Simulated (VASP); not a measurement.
# InSb (Imm2) in VASP: single point with HSE06

Aim: the single point of InSb with HSE06.

Program: VASP 6.6.1. These are calculated values, not measurements. Logs are shortened: lines on timing, memory, paths and dates and some standing lists are left out, and cuts for length are marked.

## Step 1: The cell of the first run

The structure is orthorhombic, space group Imm2 (No. 44). The conventional cell has a = 4.577 Å, b = 4.657 Å, c = 6.586 Å, α = 90.00°, β = 90.00°, γ = 90.00°. In (site symmetry mm2) has 4 Sb at 2.83 to 2.84 Å within 3.7 Å. Within 3.7 Å of Sb (site symmetry mm2) lie 4 In at 2.83 to 2.84 Å.

## Step 2: Single point, HSE06

Contents of POSCAR:

```
InSb
1.0
   -0.0280607582      3.2647310025      3.2927917608
    3.2647310025     -0.0280607582      3.2927917608
    3.2366702443      3.2366702443      0.0000000000
In Sb
1 1
Direct
   -0.0014093804     -0.0014093804      0.0014093804
    0.2514093804      0.2514093804      0.2485906196
```

Contents of INCAR.step1:

```
SYSTEM = InSb
PREC     = Accurate       ! precision mode
ENCUT    = 400            ! plane-wave cutoff, eV
EDIFF    = 1E-5           ! SCF threshold, eV
ISMEAR   = 0              ! smearing method
SIGMA    = 0.01           ! smearing width, eV
LREAL    = .False.        ! projectors in reciprocal space
LASPH    = .True.         ! aspherical terms in the spheres
NELM     = 120            ! most SCF steps
ALGO     = Normal         ! electronic algorithm
ISIF     = 2              ! what is computed and relaxed
LWAVE    = .True.         ! write WAVECAR
LCHARG   = .False.        ! write CHGCAR
GGA      = PE             ! functional
NBANDS   = 16             ! bands
GGA_COMPAT= .False.
```

Contents of INCAR.step2:

```
SYSTEM = InSb
PREC     = Accurate       ! precision mode
ENCUT    = 400            ! plane-wave cutoff, eV
EDIFF    = 1E-6           ! SCF threshold, eV
ISMEAR   = 0              ! smearing method
SIGMA    = 0.01           ! smearing width, eV
LREAL    = .False.        ! projectors in reciprocal space
LASPH    = .True.         ! aspherical terms in the spheres
NELM     = 120            ! most SCF steps
ALGO     = Normal         ! electronic algorithm
ISIF     = 2              ! what is computed and relaxed
LWAVE    = .False.        ! write WAVECAR
LCHARG   = .False.        ! write CHGCAR
GGA      = PE             ! functional
LHFCALC  = .True.         ! exact exchange
HFSCREEN = 0.2079         ! screening, 1/A
PRECFOCK = Normal       
ISTART   = 1            
NBANDS   = 16             ! bands
GGA_COMPAT= .False.
```

Contents of KPOINTS:

```
Automatic mesh
0
Gamma
  4 4 4
  0 0 0
```

Potentials or basis: VASP PAW PBE potentials, release 64 (In_d, Sb).

Run with:

```bash
$ cat potpaw_PBE.64/In_d/POTCAR potpaw_PBE.64/Sb/POTCAR > POTCAR
$ cp INCAR.step1 INCAR
$ mpirun -np 1 vasp_std > vasp.out
$ cp INCAR.step2 INCAR
$ mpirun -np 1 vasp_std > vasp.out
```

OUTCAR:

```text
SYSTEM = InSb
   PREC = Accurate
   ENCUT = 400
   EDIFF = 1E-6
   ISMEAR = 0
   LREAL = .False.
   LASPH = .True.
   NELM = 120
   ISIF = 2
   GGA = PE
   LHFCALC = .True.
   HFSCREEN = 0.2079
   PRECFOCK = Normal
   ISTART = 1

 ion  position               nearest neighbor table
   1  0.999  0.999  0.001-   2 2.83   2 2.83   2 2.84   2 2.84
   2  0.251  0.251  0.249-   1 2.83   1 2.83   1 2.84   1 2.84

  LATTYP: Found a body centered orthorhombic cell.
 ALAT       =     4.5773429564
 B/A-ratio  =     1.0173392753
 C/A-ratio  =     1.4387350007

  Lattice vectors:

 A1 = (   0.0280607582,  -3.2647310025,  -3.2927917608)
 A2 = (  -0.0280607582,   3.2647310025,  -3.2927917608)
 A3 = (   3.2647310025,  -0.0280607582,   3.2927917608)

Analysis of symmetry for initial positions (statically):
=====================================================================
 Subroutine PRICEL returns:
 Original cell was already a primitive cell.

 Routine SETGRP: Setting up the symmetry group for a
 body centered orthorhombic supercell.

 Subroutine GETGRP returns: Found  4 space group operations
 (whereof  4 operations were pure point group operations)
 out of a pool of  8 trial point group operations.

The static configuration has the point symmetry C_2v.

Analysis of symmetry for dynamics (positions and initial velocities):
=====================================================================
 Subroutine PRICEL returns:
 Original cell was already a primitive cell.

 Routine SETGRP: Setting up the symmetry group for a
 body centered orthorhombic supercell.

 Subroutine GETGRP returns: Found  4 space group operations
 (whereof  4 operations were pure point group operations)
 out of a pool of  8 trial point group operations.

The dynamic configuration has the point symmetry C_2v.

 Subroutine INISYM returns: Found  4 space group operations
 (whereof  4 operations are pure point group operations),
 and found     1 'primitive' translations

----------------------------------------------------------------------------------------

                                     Primitive cell

  volume of cell :      70.1870

  direct lattice vectors                    reciprocal lattice vectors
    -0.028060758  3.264731003  3.292791761    -0.151846833  0.151846833  0.151846833
     3.264731003 -0.028060758  3.292791761     0.151846833 -0.151846833  0.151846833
     3.236670244  3.236670244  0.000000000     0.154479747  0.154479747 -0.151846833

  length of vectors
     4.636996173  4.636996173  4.577342956     0.263006429  0.263006429  0.266055342

  position of ions in fractional coordinates (direct lattice)
     0.998590620  0.998590620  0.001409380
     0.251409380  0.251409380  0.248590620

  ion indices of the primitive-cell ions
   primitive index   ion index
                 1           1
                 2           2

----------------------------------------------------------------------------------------

 KPOINTS: Automatic mesh

Automatic generation of k-mesh.
 Grid dimensions read from file:
 generate k-points for:    4    4    4

 Generating k-lattice:

  Cartesian coordinates                     Fractional coordinates (reciprocal lattice)
    -0.037961708  0.037961708  0.037961708     0.250000000 -0.000000000  0.000000000
     0.037961708 -0.037961708  0.037961708    -0.000000000  0.250000000  0.000000000
     0.038619937  0.038619937 -0.037961708     0.000000000  0.000000000  0.250000000

  Length of vectors
     0.065751607  0.065751607  0.066513836

  Shift w.r.t. Gamma in fractional coordinates (k-lattice)
     0.000000000  0.000000000  0.000000000

 Subroutine IBZKPT returns following result:
 ===========================================

 Found     18 irreducible k-points:

 Following reciprocal coordinates:
            Coordinates               Weight
  0.000000  0.000000  0.000000      1.000000
  0.250000 -0.000000  0.000000      4.000000
  0.500000 -0.000000  0.000000      2.000000
  0.250000  0.250000  0.000000      2.000000
  0.500000  0.250000  0.000000      4.000000
 -0.250000  0.250000  0.000000      2.000000
[... 10 lines left out ...]
  0.250000  0.250000  0.500000      2.000000
 -0.250000  0.250000  0.500000      2.000000
   k-points           NKPTS =     18   k-points in BZ     NKDIM =     64   number of bands    NBANDS=     16
   number of dos      NEDOS =    301   number of ions     NIONS =      2
   total plane-waves  NPLWV =  27000
   dimension x,y,z NGX =    30 NGY =   30 NGZ =   30
   dimension x,y,z NGXF=    60 NGYF=   60 NGZF=   60
   ions per type =               1   1
   NGX,Y,Z   is equivalent  to a cutoff of  10.76, 10.76, 10.90 a.u.
   NGXF,Y,Z  is equivalent  to a cutoff of  21.51, 21.51, 21.79 a.u.
 SYSTEM =  InSb
   PREC   = accura    normal or accurate (medium, high low for compatibility)
   ISTART =      1    job   : 0-new  1-cont  2-samecut
   ICHARG =      0    charge: 1-file 2-atom 10-const
   ISPIN  =      1    spin polarized calculation?
   LNONCOLLINEAR =      F non collinear calculations
   LSORBIT =      F    spin-orbit coupling
   LASPH  =      T    aspherical Exc in radial PAW
   ENCUT  =  400.0 eV  29.40 Ry    5.42 a.u.   7.56  7.56  7.46*2*pi/ulx,y,z
   NELM   =    120;   NELMIN=  2; NELMDL=  0     # of ELM steps
   EDIFF  = 0.1E-05   stopping-criterion for ELM
   LREAL  =      F    real-space projection
   EDIFFG = 0.1E-04   stopping-criterion for IOM
   NSW    =      0    number of steps for IOM
   IBRION =     -1    ionic relax: 0-MD 1-quasi-New 2-CG
   NFREE  =      0    steps in history (QN), initial steepest desc. (CG)
   ISIF   =      2    stress and relaxation
   ISYM   =      3    0-nonsym 1-usesym 2-fastsym
   POTIM  = 0.5000    time-step for ionic-motion
   TEBEG  =    0.0;   TEEND  =   0.0 temperature during run
   PSTRESS=    0.0 pullay stress
   NELECT =      18.0000    total number of electrons
   NUPDOWN=      -1.0000    fix difference up-down
   EMIN   =  10.00;   EMAX   =-10.00  energy-range for DOS
   EFERMI =   0.00;   METHOD = LEGACY
   ISMEAR =     0;   SIGMA  =   0.01  broadening in eV -4-tet -1-fermi 0-gaus
   EFERMI_NEDOS =   21; number of points for ismear=-14 and -15
   IALGO  =     38    algorithm
   IMIX   =      1    mixing-type and parameters
     AMIX     =   0.40;   BMIX     =  1.00
     AMIX_MAG =   1.60;   BMIX_MAG =  1.00
  volume/ion in A,a.u.               =      35.09       236.82
  Fermi-wavevector in a.u.,A,eV,Ry     =   1.040112  1.965526 14.719224  1.081832
  Thomas-Fermi vector in A             =   2.174673
   LORBIT       =      0    0 simple, 1 ext, 2 COOP (PROOUT), +10 PAW based schemes
   GGA     = PE    functional components
   LHFCALC =     T    Hartree Fock is set to
   PRECFOCK=normal    Normal, Fast or Accurate (Low or Medium for compatibility)
   ENCUT4O =  -1.0   cutoff for four orbital integrals eV
   NKREDX  =     1    reduce k-point grid by
   NKREDY  =     1    reduce k-point grid by
   NKREDZ  =     1    reduce k-point grid by
   AEXX    =    0.2500 exact exchange contribution
   HFSCREEN=    0.2079 screening length (either q_TF or 0.3 A-1)
   HFSCREENC=   0.2079 screening length for correlation (either q_TF or 0.3 A-1)
   ENCUTFOCK=  -1.0 apply spherical cutoff to Coloumb kernel
   IVDW    =     0    specifies the selected vdW correction
   LEPSILON=     F    determine dielectric tensor
   LRPA    =     F    only Hartree local field effects (RPA)
 non-spin polarized calculation
 Gauss-broadening in eV      SIGMA  =   0.01
  energy-cutoff  :      400.00
  volume of cell :       70.19
 maximum number of plane-waves:      1292
  NGX = 24; NGY = 24; NGZ = 24

 number of electron      18.0000001 magnetization

 Free energy of the ion-electron system (eV)
  ---------------------------------------------------
  ext. energy  EPLUGINS =         0.00000000
  ---------------------------------------------------
  free energy    TOTEN  =        -8.33745220 eV

  energy without entropy =       -8.33745220  energy(sigma->0) =       -8.33745220

 E-fermi :   4.5235     XC(G=0):  -7.1406

 val. band max:        4.4700063616   @ k =   0.0000   0.0000   0.0000
 cond. band min:       4.7424996646   @ k =   0.0000   0.0000   0.0000
 fundamental gap:      0.2724933030
 Fermi energy:         4.5234542505

 k-point     1 :       0.0000    0.0000    0.0000
  band No.  band energies     occupation
      1     -11.9493      2.00000
      2     -11.9475      2.00000
      3     -11.9467      2.00000
      4     -11.8672      2.00000
      5     -11.8653      2.00000
      6      -7.1046      2.00000
[... 8 lines left out ...]
     15      13.3663      0.00000
     16      13.5022      0.00000

 k-point     2 :       0.2500   -0.0000    0.0000
  band No.  band energies     occupation
      1     -11.9643      2.00000
      2     -11.9391      2.00000
      3     -11.9385      2.00000
      4     -11.8673      2.00000
      5     -11.8656      2.00000
      6      -6.5454      2.00000
[... 8 lines left out ...]
     15      12.3957      0.00000
     16      12.5467      0.00000

 k-point     3 :       0.5000   -0.0000    0.0000
  band No.  band energies     occupation
      1     -11.9806      2.00000
      2     -11.9312      2.00000
      3     -11.9308      2.00000
      4     -11.8657      2.00000
      5     -11.8643      2.00000
      6      -5.6939      2.00000
[... 8 lines left out ...]
     15      14.3648      0.00000
     16      14.5227      0.00000

 k-point     4 :       0.2500    0.2500    0.0000
  band No.  band energies     occupation
      1     -11.9821      2.00000
      2     -11.9285      2.00000
      3     -11.9268      2.00000
      4     -11.8723      2.00000
      5     -11.8635      2.00000
      6      -6.3424      2.00000
[... 8 lines left out ...]
     15      14.0400      0.00000
     16      14.1549      0.00000
[... 210 lines left out ...]
 k-point    16 :       0.5000    0.0000    0.5000
  band No.  band energies     occupation
      1     -12.0118      2.00000
      2     -11.9084      2.00000
      3     -11.9082      2.00000
      4     -11.8835      2.00000
      5     -11.8576      2.00000
      6      -5.0120      2.00000
[... 8 lines left out ...]
     15      15.4350      0.00000
     16      15.6928      0.00000

 k-point    17 :       0.2500    0.2500    0.5000
  band No.  band energies     occupation
      1     -11.9862      2.00000
      2     -11.9276      2.00000
      3     -11.9261      2.00000
      4     -11.8696      2.00000
      5     -11.8645      2.00000
      6      -5.7237      2.00000
[... 8 lines left out ...]
     15      13.6953      0.00000
     16      15.1269      0.00000

 k-point    18 :      -0.2500    0.2500    0.5000
  band No.  band energies     occupation
      1     -12.0004      2.00000
      2     -11.9210      2.00000
      3     -11.9107      2.00000
      4     -11.8756      2.00000
      5     -11.8628      2.00000
      6      -4.9789      2.00000
[... 8 lines left out ...]
     15      15.0690      0.00000
     16      15.8490      0.00000

------------------------ aborting loop because EDIFF is reached ----------------------------------------

  FORCE on cell =-STRESS in cart. coord.  units (eV):
  Direction    XX          YY          ZZ          XY          YZ          ZX
  --------------------------------------------------------------------------------------
  -------------------------------------------------------------------------------------
  Total       -0.1101587     -0.1101587     -0.2484611      0.2138830      0.0000000     -0.0000000
  in kB       -2.5146203     -2.5146203     -5.6716830      4.8823602      0.0000000     -0.0000000
  external PRESSURE =      -3.5669745 kB  Pullay stress =       0.0000000 kB

 VOLUME and BASIS-vectors are now :
 -----------------------------------------------------------------------------
  energy-cutoff  :      400.00
  volume of cell :       70.19
      direct lattice vectors                 reciprocal lattice vectors
    -0.028060758  3.264731003  3.292791761    -0.151846833  0.151846833  0.151846833
     3.264731003 -0.028060758  3.292791761     0.151846833 -0.151846833  0.151846833
     3.236670244  3.236670244  0.000000000     0.154479747  0.154479747 -0.151846833

 POSITION                                       TOTAL-FORCE (eV/Angst)
 -----------------------------------------------------------------------------------
      3.23667      3.23667      6.57630         0.000000      0.000000      0.016634
      1.61834      1.61834      1.65568        -0.000000     -0.000000     -0.016634
 -----------------------------------------------------------------------------------
    total drift:                               -0.000000     -0.000001      0.000461

  FREE ENERGIE OF THE ION-ELECTRON SYSTEM (eV)
  ---------------------------------------------------
  free  energy   TOTEN  =        -8.3374522011 eV

  energy  without entropy=       -8.3374522011  energy(sigma->0) =       -8.33745220
```

It took 30 min on 1 thread of Oxide Virtual Turin-like, shared host; peak memory 0.26 GiB.

Results:

- Free energy: -8.3375 eV
- Pressure: -0.4 GPa
- Largest force: 0.017 eV/Å
- Band gap on the k mesh: 0.27 eV

Forces on the atoms (eV/Å):
```
In   0.000  0.000  0.017
Sb   0.000  0.000 -0.017
```

Stress tensor (GPa, compression positive):
```
-0.25  0.49  0.00
 0.49 -0.25  0.00
 0.00  0.00 -0.57
```

Levels at points of the mesh, in eV from the valence-band top:
| k point | band 6 | band 7 | band 8 | band 9 | band 10 | band 11 | band 12 | band 13 |
| --- | --- | --- | --- | --- | --- | --- | --- | --- |
| (0.00, 0.00, 0.00) | -11.57 | -0.12 | -0.11 | 0.00 | 0.27 | 3.49 | 3.59 | 3.63 |
| (0.50, 0.00, 0.00) | -10.16 | -6.00 | -1.13 | -1.02 | 1.11 | 4.44 | 4.51 | 6.86 |
| (0.50, 0.50, 0.00) | -9.51 | -6.35 | -2.46 | -2.30 | 1.79 | 2.03 | 8.97 | 9.04 |
| (0.00, 0.00, 0.50) | -10.11 | -5.97 | -1.15 | -1.14 | 0.97 | 4.39 | 4.42 | 6.79 |
| (0.50, 0.00, 0.50) | -9.48 | -6.31 | -2.43 | -2.42 | 1.84 | 1.87 | 8.97 | 8.98 |

Caveat: the PAW data sets were made with another functional, which shifts forces and pressure a little; spin-orbit coupling is left out, which moves the levels of the heavy elements.
